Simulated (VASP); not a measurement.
HfCl2F2:

```xyz
5
Lattice="3.9741 -4.1354 0.0000 3.9741 4.1354 0.0000 0.0000 0.0000 3.7465" Properties=species:S:1:pos:R:3 pbc="T T T"
Hf    0.0000    0.0000    0.0000
Cl    1.7228    0.0000    1.8732
Cl    6.2254    0.0000    1.8732
F     3.9741   -2.2006    0.0000
F     3.9741    2.2006    0.0000
```

The cell was generated, and may not be a known phase.

| Item | Value |
| --- | --- |
| Program | VASP 6.6.1 |
| Task | relaxation of cell and atoms |
| Functional | PBE |
| Potentials or basis | VASP PAW PBE potentials, release 64 (Hf_pv, Cl, F) |
| Cutoff | 600 eV |
| k mesh | 4 × 4 × 6 |
| Occupations | gaussian, width 0.02 eV |
| Spin | no spin polarisation |

At the start: pressure -0.9 GPa; volume 24.63 Å³/atom.

Question: How do energy, volume and symmetry change on relaxing?

Answer: Over 52 steps the energy falls by 2.6 meV/atom and the volume is 23.25 Å³/atom (-5.6 %); space group Cmmm (No. 65, to 0.1 Å) before and after.

The path:
| step | energy change (eV) | largest force (eV/Å) | pressure (GPa) | volume (Å³) |
| --- | --- | --- | --- | --- |
| 1 | 0.0000 | 0.1794 | -0.91 | 123.14 |
| 3 | -0.0040 | 0.0816 | -0.08 | 122.07 |
| 5 | -0.0050 | 0.0615 | -0.03 | 121.68 |
| 7 | -0.0058 | 0.0263 | -0.02 | 121.12 |
| 9 | -0.0059 | 0.0109 | -0.01 | 120.87 |
| 11 | -0.0074 | 0.0174 | -0.06 | 120.07 |
| 13 | -0.0113 | 0.0905 | -0.20 | 116.44 |
| 15 | -0.0117 | 0.0091 | 0.01 | 115.97 |
| 17 | -0.0117 | 0.0013 | 0.04 | 115.87 |
| 19 | -0.0118 | 0.0326 | 0.14 | 115.37 |
| 21 | -0.0119 | 0.0232 | 0.09 | 115.45 |
| 23 | -0.0119 | 0.0921 | -0.11 | 115.30 |
| 25 | -0.0120 | 0.0503 | -0.02 | 115.35 |
| 27 | -0.0122 | 0.0283 | -0.04 | 115.13 |
| 29 | -0.0122 | 0.0159 | -0.01 | 115.14 |
| 31 | -0.0123 | 0.0211 | 0.14 | 114.90 |
| 33 | -0.0123 | 0.0063 | 0.10 | 114.95 |
| 35 | -0.0124 | 0.0256 | 0.06 | 114.93 |
| 37 | -0.0125 | 0.0267 | 0.01 | 115.07 |
| 39 | -0.0127 | 0.0280 | -0.03 | 115.27 |
| 41 | -0.0127 | 0.0169 | 0.04 | 115.33 |
| 43 | -0.0128 | 0.0107 | 0.03 | 115.46 |
| 45 | -0.0128 | 0.0363 | -0.12 | 116.12 |
| 47 | -0.0129 | 0.0211 | -0.05 | 115.88 |
| 49 | -0.0129 | 0.0198 | 0.02 | 116.16 |
| 51 | -0.0129 | 0.0134 | 0.00 | 116.13 |
| 52 | -0.0130 | 0.0044 | 0.02 | 116.24 |

Final structure:
```
Hf Cl F
1.0
     3.67233   -4.25222    0.00000
     3.67233    4.25222    0.00000
     0.00000    0.00000    3.72203
Hf Cl F
1 2 2
Direct
  0.00000 0.00000 0.00000
  0.23355 0.23355 0.50000
  0.76645 0.76645 0.50000
  0.77311 0.22689 0.00000
  0.22689 0.77311 0.00000
```

Caveat: this functional lacks dispersion, which binds layers or chains, so the pressure and a relaxed spacing across them are unreliable.

Run time: the PBE cell relaxation behind this (5 atoms in its input) took 54 min (wall time) on one MPI rank of virtual AMD Turin. Command: `mpirun -np 1 vasp_std > vasp.out`. The host was shared with other jobs, which can slow a run.
